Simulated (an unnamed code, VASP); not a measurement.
## Two plane-wave programs on InSe2

File INCAR:

```
SYSTEM = InSe2
PREC = Accurate
ENCUT = 600
EDIFF = 1E-6
ISMEAR = 0
SIGMA = 0.1
LREAL = .False.
LASPH = .True.
NELM = 60
ALGO = Normal
ISIF = 3
LWAVE = .False.
LCHARG = .False.
GGA = PE
IBRION = 2
NSW = 100
EDIFFG = -0.01
```

File KPOINTS:

```
Automatic mesh
0
Gamma
  6 6 10
  0 0 0
```

Contents of POSCAR:

```
InSe2
1.0
    6.4300517995      0.0000000000      0.0000000000
    0.0000000000      6.4300517995      0.0000000000
    0.0000000000      0.0000000000      4.1906954372
In Se
2 4
Direct
    0.0000000000      0.0000000000      0.0000000000
    0.5000000000      0.5000000000      0.5000000000
    0.3056661504      0.3056661504      0.0000000000
    0.1943338496      0.8056661504      0.5000000000
    0.6943338496      0.6943338496      0.0000000000
    0.8056661504      0.1943338496      0.5000000000
```

Input for the unnamed code:

```yaml
crystal:
  lattice:
    - [6.4300517995, 0.0, 0.0]
    - [0.0, 6.4300517995, 0.0]
    - [0.0, 0.0, 4.1906954372]
  atoms:
    - { symbol: In, position: [0.0, 0.0, 0.0] }
    - { symbol: In, position: [0.5, 0.5, 0.5] }
    - { symbol: Se, position: [0.3056661504, 0.3056661504, 0.0] }
    - { symbol: Se, position: [0.1943338496, 0.8056661504, 0.5] }
    - { symbol: Se, position: [0.6943338496, 0.6943338496, 0.0] }
    - { symbol: Se, position: [0.8056661504, 0.1943338496, 0.5] }
basis:
  ecutwfc: 420
kpoints:
  mp_grid: { grid: [6, 6, 10] }
hamiltonian:
  xc: pbe
scf:
  occupations: { method: gaussian, width: 0.1 }
output:
  forces: true
  stress: true
  eigenvalues: true
relax:
  adjacent_minimum: "off"
  f_tol: 0.01
  max_steps: 80
  cell: { stress_tol: 0.05 }
```

Alike in both runs: task relaxation of cell and atoms; functional PBE; k mesh 6 × 6 × 10; occupations gaussian, width 0.1 eV; no spin polarisation.

```csv
,VASP,unnamed code
version,VASP 6.6.1,unnamed code
potentials or method,"VASP PAW PBE potentials, release 64 (In_d, Se)","scalar-relativistic, plane waves, PAW"
plane-wave cutoff (eV),600,420
valence electrons in the cell,50,90
```

```tsv
	VASP	unnamed code	unnamed code less VASP
gap on the k mesh at the Fermi level, each at its own relaxed structure (eV)	none	none	-
relaxed volume (Å³/atom)	28.89	28.88	-0.016
relaxed length of the cell vector where the two differ most in proportion (Å)	6.494	6.492	-0.0016
```

A gap of «none» marks a metal or a gap that the smearing closes. VASP's potentials hold 50 valence electrons a cell and the unnamed code's 90, so a difference there can come from the potentials and not from the codes.

How long it took:

- unnamed code: 99 s of wall time on 1 thread of an Intel Xeon 6975P-C (Granite Rapids), started by `dft run input.yaml --threads 1 --pin off --max-ram 2560MiB --backend cpu --events-out ev --progress --plain --runs-dir out`.

Each time is that of a single run on a shared host, so it is rough. The unnamed code's time covers its whole relaxation, of 6 steps. The unnamed code was a development build.
